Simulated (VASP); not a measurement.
**Ni: single point with RPBE**

The system is Ni.

```
Ni
1.0
     2.44244    0.00000    0.00000
     0.00000    2.44244    0.00000
     0.00000    0.00000    2.44244
Ni
1
Direct
  0.00000 0.00000 0.00000
```

This isn't the form of Ni at room conditions, which is fcc.

```yaml
Program: VASP 6.6.1
Task: single point
Functional: RPBE
Potentials_or_basis: VASP PAW PBE potentials, release 64 (Ni)
Cutoff: 520 eV
k_mesh: 22 × 22 × 22
Occupations: fermi-dirac, width 0.1 eV
Spin: no spin polarisation
Dipole_correction: no
Further_INCAR_settings: ALGO = Normal; EDIFF = 1e-06; NBANDS = 11
```

The pressure is -10.9 GPa and the band gap on the k mesh is zero (bands 5 and 6 overlap by 1.00 eV).

Levels at points of the mesh, in eV from the Fermi level:
```csv
k point,band 1,band 2,band 3,band 4,band 5,band 6,band 7,band 8,band 9,band 10
"(0.00, 0.00, 0.00)",-7.01,-2.67,-2.67,0.01,0.01,0.01,17.88,17.88,17.88,21.33
"(0.50, 0.00, 0.00)",-3.18,-2.32,-0.82,-0.82,-0.58,0.09,3.20,23.09,24.29,24.29
"(0.50, 0.50, 0.00)",-3.11,-2.09,-0.65,-0.65,0.59,4.95,4.95,9.74,10.54,28.93
"(0.50, 0.50, 0.50)",-2.35,-2.35,-2.35,0.63,0.63,10.69,10.69,10.69,13.35,15.77
```

It took 40 s on 1 thread of Intel Xeon 8259CL, with other jobs on the host, peak memory 0.17 GiB.

Caveat: the cell stands under tension; the PAW data sets were made with another functional, which shifts forces and pressure a little; the run has no spin polarisation. Spin polarisation is off, so any magnetic state and its effect on volume and gap are missing.
